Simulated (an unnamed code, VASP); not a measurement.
La: VASP beside the unnamed code

```
CELL_PARAMETERS angstrom
3.82894 0.00000 0.00000
-1.91447 3.31596 0.00000
0.00000 0.00000 12.31971
ATOMIC_POSITIONS crystal
La 0.00000 0.00000 0.00000
La 0.00000 0.00000 0.50000
La 0.33333 0.66667 0.25000
La 0.66667 0.33333 0.75000
```

Alike in both runs: functional RPBE; k mesh 12 × 12 × 4; occupations gaussian, width 0.1 eV; no spin polarisation.

The unnamed code relaxed the structure, and its values are those at the end. VASP's run is a single point on that final structure, the one shown.

|  | VASP | unnamed code |
| --- | --- | --- |
| version | VASP 6.6.1 | unnamed code |
| potentials or method | VASP PAW PBE potentials, release 64 (La) | scalar-relativistic, plane waves, PAW |
| plane-wave cutoff (eV) | 520 | 420 |
| valence electrons in the cell | 44 | 44 |

|  | VASP | unnamed code | unnamed code less VASP |
| --- | --- | --- | --- |
| gap on the k mesh at the Fermi level (eV) | none | none | - |
| pressure (GPa) | 0.0 | 0.0 | -0.04 |

VASP's potentials were made for PBE, not for RPBE. A gap of «none» marks a metal or a gap that the smearing closes.

Neither program's run includes spin-orbit coupling.

Run times:

- unnamed code: 21 s of wall time on 5 threads of an Intel Xeon at 2.3 GHz, started by `dft run input.yaml --threads 5 --pin off --max-ram 6144MiB --backend cpu --events-out ev --progress --plain --runs-dir out`.

Each run was timed once on a shared host, so it is rough. The unnamed code's time covers its whole relaxation, of 5 steps. The unnamed code was a development build.
